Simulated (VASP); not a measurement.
Crystal: Hf2Pd2Se2Br2O3.

```
Hf Pd Se Br O
1.0
     7.58666   -1.70971   -1.17576
     7.58666    1.70971   -1.17576
    -2.02446    0.00000   13.05155
Hf Pd Se Br O
2 2 2 2 3
Direct
  0.94514 0.94514 0.06144
  0.60628 0.60628 0.28309
  0.17920 0.17920 0.50964
  0.32286 0.32286 0.74307
  0.92232 0.92232 0.84566
  0.78991 0.78991 0.58800
  0.58645 0.58645 0.04520
  0.24604 0.24604 0.28651
  0.59701 0.59701 0.42127
  0.38554 0.38554 0.07302
  0.03094 0.03094 0.22169
```

Base run:

```yaml
Program: VASP 6.6.1
Functional: PBE
Potentials_or_basis: VASP PAW PBE potentials, release 64 (Hf_pv, Pd, Se, Br, O)
Cutoff: 520 eV
k_mesh: 11 × 11 × 3
Occupations: fermi-dirac, width 0.05 eV
Spin: no spin polarisation
```

Its results: band gap on the k mesh 0.63 eV; pressure -0.4 GPa; largest force 0.144 eV/Å.

**Question.** After a change of settings the same cell gave: band gap on the k mesh 0.70 eV (least direct gap 0.72 eV); pressure -0.4 GPa; largest force 0.144 eV/Å. Which change was it?
A. functional from PBE to HSE06; k mesh from 11 × 11 × 3 to 4 × 4 × 1
B. functional from PBE to r2SCANh; k mesh from 11 × 11 × 3 to 4 × 4 × 1
C. k mesh from 11 × 11 × 3 to 13 × 13 × 4
D. functional from PBE to PBEsol; k mesh from 11 × 11 × 3 to 8 × 8 × 2

**Answer.** C.

Caveats: spin-orbit coupling is left out, which moves the levels of the heavy elements.

Timing: 7 timed runs behind this (inputs of 11 atoms) took 31 to 80 min of wall time each (median 58 min), on 1 to 4 MPI ranks of various AMD EPYC and Intel Xeon processors. For example: r2SCANh single point, 36 min on 4 MPI ranks; HSE06 single point, 66 min on 4 MPI ranks. The times give a sense of scale, and aren't a controlled comparison. The hosts were shared with other jobs, which can slow a run.
